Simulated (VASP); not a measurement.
Input of a VASP 6.6.1 run:

Contents of INCAR:

```
SYSTEM = MoW3
PREC = Accurate
ENCUT = 500
EDIFF = 1E-6
ISMEAR = 0
SIGMA = 0.2
LREAL = .False.
LASPH = .True.
NELM = 120
ALGO = Normal
ISIF = 2
LWAVE = .False.
LCHARG = .False.
GGA = PE
NBANDS = 36
GGA_COMPAT = .False.
```

Contents of KPOINTS:

```
regular mesh
0
Gamma
  5 5 5
  0 0 0
```

File POSCAR:

```
MoW3
1.0
    0.0000000000      3.1771640083      3.1771640083
    3.1771640083      0.0000000000      3.1771640083
    3.1771640083      3.1771640083      0.0000000000
Mo W
1 3
Direct
    0.0000000000      0.0000000000      0.0000000000
    0.5000000000      0.5000000000      0.5000000000
    0.2500000000      0.2500000000      0.2500000000
    0.7500000000      0.7500000000      0.7500000000
```

Potentials or basis: VASP PAW PBE potentials, release 64 (Mo_sv, W_sv).

The run is started by

```sh
$ cat potpaw_PBE.64/Mo_sv/POTCAR potpaw_PBE.64/W_sv/POTCAR > POTCAR
$ mpirun -np 1 vasp_std > vasp.out
```

**Question.** What does it give for the band gap on the k mesh?

**Answer.** Zero (bands 28 and 29 overlap by 0.40 eV).

**Question.** Predict the pressure.

**Answer.** 0.6 GPa.

Caveat: spin-orbit coupling is left out, which moves the levels of the heavy elements.

Timing: the PBE single point behind this (4 atoms in its input) needed 21 s (wall time) on one MPI rank of Intel Xeon (Emerald Rapids). The host was shared, so the time is rough.
